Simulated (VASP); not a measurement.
Set up this calculation in VASP 6.6.1, as the native input.

| Item | Value |
| --- | --- |
| Task | single point |
| Functional | PBEsol |
| Potentials or basis | VASP PAW PBE potentials, release 64 (Nb_sv, Au, O) |
| Cutoff | 600 eV |
| k mesh | 4 × 4 × 4 |
| Occupations | fermi-dirac, width 0.05 eV |
| Spin | no spin polarisation |
| Dipole correction | no |
| Further INCAR settings | ALGO = Normal; EDIFF = 1e-06; NBANDS = 45 |

The structure of NbAu3O4 lies in POSCAR:

```
NbAu3O4
1.0
   -2.0403453089      2.6321308458      2.0434551935
    3.9074578034     -3.1776556501      4.4520099210
    2.5888698209      3.7152380445     -2.5846813309
Nb Au O
1 3 4
Direct
   -0.1346164922      0.0132590328      0.0383195651
   -0.0740119180      0.5116030615      0.4415172153
    0.5406904701      0.0132530764      0.4921937096
    0.4276498978      0.5149281781     -0.0568216500
    0.3939469253      0.0132676880     -0.0826622148
    0.0845329507      0.3256678432      0.0963788892
    0.0314661993      0.0132403325      0.3897679939
    0.7721939136      0.7008647191      0.7839917984
```

One way to write it, as run:

INCAR

```
PREC = Accurate
ENCUT = 600
EDIFF = 1E-6
ISMEAR = -1
SIGMA = 0.05
LREAL = F
LASPH = T
NELM = 120
ALGO = Normal
ISIF = 2
LWAVE = F
LCHARG = T
GGA = PS
LELF = T
LVHAR = T
NBANDS = 45
GGA_COMPAT = F
```

KPOINTS

```
regular mesh
0
Gamma
  4 4 4
```

Potentials or basis: VASP PAW PBE potentials, release 64 (Nb_sv, Au, O).

Run with:

```console
$ cat potpaw_PBE.64/Nb_sv/POTCAR potpaw_PBE.64/Au/POTCAR potpaw_PBE.64/O/POTCAR > POTCAR
$ mpirun -np 1 vasp_std > vasp.out
```

It gave:

- Pressure: -0.1 GPa
- Largest force: 0.048 eV/Å
- Band gap on the k mesh: 0.61 eV (least direct gap 0.66 eV)

Caveat: the k points lie up to 0.42 Å⁻¹ apart; the PAW data sets were made with another functional, which shifts forces and pressure a little; spin-orbit coupling is left out, which moves the levels of the heavy elements.

Run time: 2.5 min on 1 thread of Intel(R) Xeon(R) 6975P-C (Granite Rapids), on a shared host, peak memory 0.37 GiB.
